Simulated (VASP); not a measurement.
# Fe (Fm-3m) in VASP: single point with PBE

Aim: the single point of Fe with PBE.

Program: VASP 6.6.1. These are calculated values, not measurements. Logs are shortened: lines on timing, memory, paths and dates and some standing lists are left out, and cuts for length are marked.

## (1) The cell of the first run

Symmetry: Fm-3m, No. 225, cubic system. Conventional cell: a = 3.595 Å, b = 3.595 Å, c = 3.595 Å, α = 90.00°, β = 90.00°, γ = 90.00°. Fe (site symmetry m-3m) has 12 Fe at 2.54 Å within 3.4 Å.

## (2) Single point, PBE

Input file INCAR:

```
  PREC = Accurate
  ENCUT = 520
  EDIFF = 1E-6
  ISMEAR = -1
  SIGMA = 0.1
  LREAL = F
  LASPH = T
  NELM = 60
  ALGO = Normal
  ISIF = 2
  LWAVE = F
  LCHARG = F
  GGA = PE
  NBANDS = 15
  ISYM = 0
```

Input file KPOINTS:

```
regular mesh
0
Gamma
  9 12 14
```

Input file POSCAR:

```
Fe
1.0
   -1.7975000000     -1.7975000000     -3.5950000000
    1.7975000000     -1.7975000000      0.0000000000
   -1.7975000000     -1.7975000000      0.0000000000
Fe
2
Direct
    0.0000000000      0.0000000000      0.0000000000
    0.5000000000      0.5000000000      0.0000000000
```

Potentials or basis: VASP PAW PBE potentials, release 64 (Fe).

Command:

```console
$ cat potpaw_PBE.64/Fe/POTCAR > POTCAR
$ mpirun -np 1 vasp_std > vasp.out
```

OUTCAR:

```text
PREC = Accurate
   ENCUT = 520
   EDIFF = 1E-6
   ISMEAR = -1
   LREAL = F
   LASPH = T
   NELM = 60
   ISIF = 2
   GGA = PE
   ISYM = 0

 ion  position               nearest neighbor table
   1  0.000  0.000  0.000-   2 2.54   2 2.54   2 2.54   2 2.54   2 2.54   2 2.54   2 2.54   2 2.54

   2  0.500  0.500  0.000-   1 2.54   1 2.54   1 2.54   1 2.54   1 2.54   1 2.54   1 2.54   1 2.54

IMPORTANT INFORMATION: All symmetrisations will be switched off!
NOSYMM: (Re-)initialisation of all symmetry stuff for point group C_1.

----------------------------------------------------------------------------------------

                                     Primitive cell

  volume of cell :      23.2309

  direct lattice vectors                    reciprocal lattice vectors
    -1.797500000 -1.797500000 -3.595000000     0.000000000  0.000000000 -0.278164117
     1.797500000 -1.797500000  0.000000000     0.278164117 -0.278164117  0.000000000
    -1.797500000 -1.797500000  0.000000000    -0.278164117 -0.278164117  0.278164117

  length of vectors
     4.402957813  2.542048878  2.542048878     0.278164117  0.393383467  0.481794383

  position of ions in fractional coordinates (direct lattice)
     0.000000000  0.000000000  0.000000000
     0.500000000  0.500000000  0.000000000

  ion indices of the primitive-cell ions
   primitive index   ion index
                 1           1
                 2           2

----------------------------------------------------------------------------------------

 KPOINTS: regular mesh

Automatic generation of k-mesh.
 Grid dimensions read from file:
 generate k-points for:    9   12   14

 Generating k-lattice:

  Cartesian coordinates                     Fractional coordinates (reciprocal lattice)
     0.000000000  0.000000000 -0.030907124     0.111111111  0.000000000  0.000000000
     0.023180343 -0.023180343  0.000000000     0.000000000  0.083333333  0.000000000
    -0.019868865 -0.019868865  0.019868865     0.000000000  0.000000000  0.071428571

  Length of vectors
     0.030907124  0.032781956  0.034413885

  Shift w.r.t. Gamma in fractional coordinates (k-lattice)
     0.000000000  0.000000000  0.000000000

 -----------------------------------------------------------------------------
|                                                                             |
|           W    W    AA    RRRRR   N    N  II  N    N   GGGG   !!!           |
|           W    W   A  A   R    R  NN   N  II  NN   N  G    G  !!!           |
|           W    W  A    A  R    R  N N  N  II  N N  N  G       !!!           |
|           W WW W  AAAAAA  RRRRR   N  N N  II  N  N N  G  GGG   !            |
|           WW  WW  A    A  R   R   N   NN  II  N   NN  G    G                |
|           W    W  A    A  R    R  N    N  II  N    N   GGGG   !!!           |
|                                                                             |
|     Your reciprocal lattice and k-lattice belong to different lattice       |
|     classes:                                                                |
|                                                                             |
|        The reciprocal lattice is simple tetragonal,                         |
|        whereas your k-lattice is simple monoclinic.                         |
|                                                                             |
|     Results are often still useful ...                                      |
|                                                                             |
 -----------------------------------------------------------------------------

 WARNING: IBZKPT: internal override: KBLOWUP is changed to .FALSE.
      ... skipping the blow-up phase ...

 Subroutine IBZKPT returns following result:
 ===========================================

 Found    758 irreducible k-points:

 Following reciprocal coordinates:
            Coordinates               Weight
  0.000000  0.000000  0.000000      1.000000
  0.111111  0.000000  0.000000      2.000000
  0.222222  0.000000  0.000000      2.000000
  0.333333  0.000000  0.000000      2.000000
  0.444444  0.000000  0.000000      2.000000
  0.000000  0.083333  0.000000      2.000000
[... 16 lines left out ...]
 -0.111111  0.166667  0.000000      2.000000
  0.000000  0.250000  0.000000      2.000000
 [... further k-points ...]
   k-points           NKPTS =    758   k-points in BZ     NKDIM =    758   number of bands    NBANDS=     15
   number of dos      NEDOS =    301   number of ions     NIONS =      2
   total plane-waves  NPLWV =  14400
   dimension x,y,z NGX =    36 NGY =   20 NGZ =   20
   dimension x,y,z NGXF=    72 NGYF=   40 NGZF=   40
   ions per type =               2
   NGX,Y,Z   is equivalent  to a cutoff of  13.59, 13.08, 13.08 a.u.
   NGXF,Y,Z  is equivalent  to a cutoff of  27.19, 26.16, 26.16 a.u.
 SYSTEM =  unknown system
   PREC   = accura    normal or accurate (medium, high low for compatibility)
   ISTART =      0    job   : 0-new  1-cont  2-samecut
   ICHARG =      2    charge: 1-file 2-atom 10-const
   ISPIN  =      1    spin polarized calculation?
   LNONCOLLINEAR =      F non collinear calculations
   LSORBIT =      F    spin-orbit coupling
   LASPH  =      T    aspherical Exc in radial PAW
   ENCUT  =  520.0 eV  38.22 Ry    6.18 a.u.   8.19  4.73  4.73*2*pi/ulx,y,z
   NELM   =     60;   NELMIN=  2; NELMDL= -5     # of ELM steps
   EDIFF  = 0.1E-05   stopping-criterion for ELM
   LREAL  =      F    real-space projection
   EDIFFG = 0.1E-04   stopping-criterion for IOM
   NSW    =      0    number of steps for IOM
   IBRION =     -1    ionic relax: 0-MD 1-quasi-New 2-CG
   NFREE  =      0    steps in history (QN), initial steepest desc. (CG)
   ISIF   =      2    stress and relaxation
   ISYM   =      0    0-nonsym 1-usesym 2-fastsym
   POTIM  = 0.5000    time-step for ionic-motion
   TEBEG  =    0.0;   TEEND  =   0.0 temperature during run
   PSTRESS=    0.0 pullay stress
   NELECT =      16.0000    total number of electrons
   NUPDOWN=      -1.0000    fix difference up-down
   EMIN   =  10.00;   EMAX   =-10.00  energy-range for DOS
   EFERMI =   0.00;   METHOD = LEGACY
   ISMEAR =    -1;   SIGMA  =   0.10  broadening in eV -4-tet -1-fermi 0-gaus
   EFERMI_NEDOS =   21; number of points for ismear=-14 and -15
   IALGO  =     38    algorithm
   IMIX   =      4    mixing-type and parameters
     AMIX     =   0.40;   BMIX     =  1.00
     AMIX_MAG =   1.60;   BMIX_MAG =  1.00
  volume/ion in A,a.u.               =      11.62        78.39
  Fermi-wavevector in a.u.,A,eV,Ry     =   1.445748  2.732068 28.438724  2.090187
  Thomas-Fermi vector in A             =   2.563895
   LORBIT       =      0    0 simple, 1 ext, 2 COOP (PROOUT), +10 PAW based schemes
   GGA     = PE    functional components
   LHFCALC =     F    Hartree Fock is set to
   AEXX    =    0.0000 exact exchange contribution
   IVDW    =     0    specifies the selected vdW correction
   LEPSILON=     F    determine dielectric tensor
   LRPA    =     F    only Hartree local field effects (RPA)
 non-spin polarized calculation
  energy-cutoff  :      520.00
  volume of cell :       23.23
 maximum number of plane-waves:       649
 NGX is ok and might be reduce to    36
   NGX = 17   NGY =  9   NGZ =  9

 number of electron      16.0000003 magnetization

 Free energy of the ion-electron system (eV)
  ---------------------------------------------------
  ext. energy  EPLUGINS =         0.00000000
  ---------------------------------------------------
  free energy    TOTEN  =       -15.95778709 eV

  energy without entropy =      -15.81916992  energy(sigma->0) =      -15.88847850

 E-fermi :   5.4723     XC(G=0): -13.0420

 val. band max:        5.4700279541   @ k =  -0.4444  -0.1667   0.0714
 cond. band min:       5.4725204672   @ k =   0.4444   0.5000   0.2857
 fundamental gap:      0.0024925131
 Fermi energy:         5.4723125277

 k-point     1 :       0.0000    0.0000    0.0000
  band No.  band energies     occupation
      1      -2.6507      2.00000
      2       1.3277      2.00000
      3       1.9771      2.00000
      4       4.1170      2.00000
      5       4.1177      2.00000
      6       4.1183      2.00000
      7       5.4015      1.34002
      8       5.4015      1.33980
      9       6.2591      0.00077
     10       6.5141      0.00006
     11       6.5156      0.00006
     12       8.4268      0.00000
     13      15.8641      0.00000
     14      20.3876      0.00000
     15      20.3877      0.00000

 k-point     2 :       0.1111    0.0000    0.0000
  band No.  band energies     occupation
      1      -2.4920      2.00000
      2       1.3487      2.00000
      3       2.0347      2.00000
      4       4.0449      2.00000
      5       4.1704      2.00000
      6       4.1717      2.00000
      7       5.3345      1.59724
      8       5.4264      1.22561
      9       6.2322      0.00100
     10       6.4126      0.00016
     11       6.4141      0.00016
     12       7.7606      0.00000
     13      16.7689      0.00000
     14      20.6477      0.00000
     15      20.6478      0.00000

 k-point     3 :       0.2222    0.0000    0.0000
  band No.  band energies     occupation
      1      -2.0261      2.00000
      2       1.3585      2.00000
      3       2.2028      2.00000
      4       3.8388      2.00000
      5       4.3287      1.99998
      6       4.3300      1.99998
      7       5.1478      1.92498
      8       5.4983      0.87072
      9       6.1360      0.00262
     10       6.1375      0.00258
     11       6.1551      0.00216
     12       6.4208      0.00015
     13      18.8511      0.00000
     14      21.3964      0.00000
     15      21.3965      0.00000

 k-point     4 :       0.3333    0.0000    0.0000
  band No.  band energies     occupation
      1      -1.2888      2.00000
      2       1.1722      2.00000
      3       2.4663      2.00000
      4       3.5322      2.00000
      5       4.5853      1.99972
      6       4.5866      1.99972
      7       4.8892      1.99415
      8       5.2402      1.82117
      9       5.6094      0.40481
     10       5.7505      0.11660
     11       5.7520      0.11504
     12       6.0381      0.00696
     13      21.3694      0.00000
     14      22.5558      0.00000
     15      22.5559      0.00000
[... 307 lines left out ...]
 k-point    22 :      -0.2222    0.1667    0.0000
  band No.  band energies     occupation
      1      -1.3673      2.00000
      2       1.7712      2.00000
      3       2.4431      2.00000
      4       3.7569      2.00000
      5       4.3542      1.99997
      6       4.3587      1.99997
      7       4.6203      1.99960
      8       5.2890      1.72431
      9       5.4373      1.17308
     10       5.5243      0.74592
     11       6.3772      0.00023
     12       8.3172      0.00000
     13      17.1108      0.00000
     14      19.3531      0.00000
     15      22.4106      0.00000

 k-point    23 :      -0.1111    0.1667    0.0000
  band No.  band energies     occupation
      1      -1.8022      2.00000
      2       1.7473      2.00000
      3       2.2948      2.00000
      4       3.8560      2.00000
      5       4.3062      1.99998
      6       4.3091      1.99998
      7       4.9909      1.98390
      8       5.2809      1.74305
      9       5.4030      1.33340
     10       5.7883      0.08144
     11       6.3915      0.00020
     12       9.7162      0.00000
     13      16.3283      0.00000
     14      17.3152      0.00000
     15      21.7339      0.00000

 k-point    24 :       0.0000    0.2500    0.0000
  band No.  band energies     occupation
      1      -1.1290      2.00000
      2       2.1271      2.00000
      3       2.5081      2.00000
      4       3.6450      2.00000
      5       4.3664      1.99997
      6       4.3966      1.99996
      7       4.4981      1.99988
      8       5.0558      1.96943
      9       5.5706      0.54446
     10       5.6531      0.28180
     11       6.2011      0.00137
     12      12.0746      0.00000
     13      13.5792      0.00000
     14      16.4628      0.00000
     15      22.7815      0.00000

 [... further k-points ...]
[... 5 lines left out ...]
  --------------------------------------------------------------------------------------
  -------------------------------------------------------------------------------------
  Total       -3.8289141     -3.8289078     -3.8224050      0.0038885     -0.0012983     -0.0012946
  in kB     -264.0702763   -264.0698371   -263.6213578      0.2681829     -0.0895374     -0.0892839
  external PRESSURE =    -263.9204904 kB  Pullay stress =       0.0000000 kB

 VOLUME and BASIS-vectors are now :
 -----------------------------------------------------------------------------
  energy-cutoff  :      520.00
  volume of cell :       23.23
      direct lattice vectors                 reciprocal lattice vectors
    -1.797500000 -1.797500000 -3.595000000     0.000000000  0.000000000 -0.278164117
     1.797500000 -1.797500000  0.000000000     0.278164117 -0.278164117  0.000000000
    -1.797500000 -1.797500000  0.000000000    -0.278164117 -0.278164117  0.278164117

 POSITION                                       TOTAL-FORCE (eV/Angst)
 -----------------------------------------------------------------------------------
      0.00000      0.00000      0.00000        -0.000000      0.000000      0.000000
      0.00000     -1.79750     -1.79750         0.000000     -0.000000     -0.000000
 -----------------------------------------------------------------------------------
    total drift:                               -0.000000     -0.000000      0.000000

  FREE ENERGIE OF THE ION-ELECTRON SYSTEM (eV)
  ---------------------------------------------------
  free  energy   TOTEN  =       -15.9577870874 eV

  energy  without entropy=      -15.8191699211  energy(sigma->0) =      -15.88847850
```

Run time: 2.3 min. Hardware: 1 thread of AMD EPYC 9R45 (Zen 5), shared host; peak memory 0.3 GiB.

Results:

| Property | Result |
| --- | --- |
| Free energy | -15.9578 eV |
| Pressure | -26.4 GPa |
| Band gap on the k mesh | zero (band 8 reaches 6.36 eV, above the bottom of band 9 at 5.06 eV) |

Caveat: the run has no spin polarisation. Spin polarisation is off, so any magnetic state and its effect on volume and gap are missing.
